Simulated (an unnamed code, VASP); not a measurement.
C in VASP and in the unnamed code

```xyz
4
Lattice="2.4824 0.0000 0.0000 -1.2412 2.1498 0.0000 0.0000 0.0000 4.1979" Properties=species:S:1:pos:R:3 pbc="T T T"
C     0.0000    1.4332   -0.0009
C     1.2412    0.7166    2.0980
C     0.0000    1.4332    1.5709
C     1.2412    0.7166    3.6699
```

Change from the starting cell: strained cell.

Alike in both runs: functional LDA; k mesh 9 × 9 × 6; occupations gaussian, width 0.02 eV; no spin polarisation.

The unnamed code relaxed the structure, and its values are those at the end. VASP's run is a single point on that final structure, the one shown.

|  | VASP | unnamed code |
| --- | --- | --- |
| version | VASP 6.6.1 | unnamed code |
| potentials or method | VASP PAW LDA potentials, release 64 (C_h), cutoff 910 eV | scalar-relativistic, plane waves, PAW |
| valence electrons in the cell | 16 | 16 |

```tsv
	VASP	unnamed code	unnamed code less VASP
gap on the k mesh at the Fermi level (eV)	3.05	3.07	+0.019
least direct gap on the mesh (eV)	4.89	4.89	-0.001
rms of the force components (eV/Å)	0.004	0.001	-0.0029
```

LDA's correlation is that of Perdew and Zunger in VASP and of Perdew and Wang (1992) in the unnamed code. The unnamed code's warnings: stress scf threshold loose.

Noted on VASP's run: the cutoff is short for stress, so the pressure is rough.

Time and hardware:

- unnamed code: 0.59 s of wall time on 4 threads of an Intel Xeon Platinum 8488C (Sapphire Rapids), started by `dft run input.yaml --threads 4 --pin off --max-ram 10240MiB --backend cpu --events-out ev --progress --plain --runs-dir out`.

Each run was timed once on a shared host, so it is rough. The unnamed code's time covers its whole relaxation, of 2 steps. The unnamed code was a development build. These times show the scale of the cost.
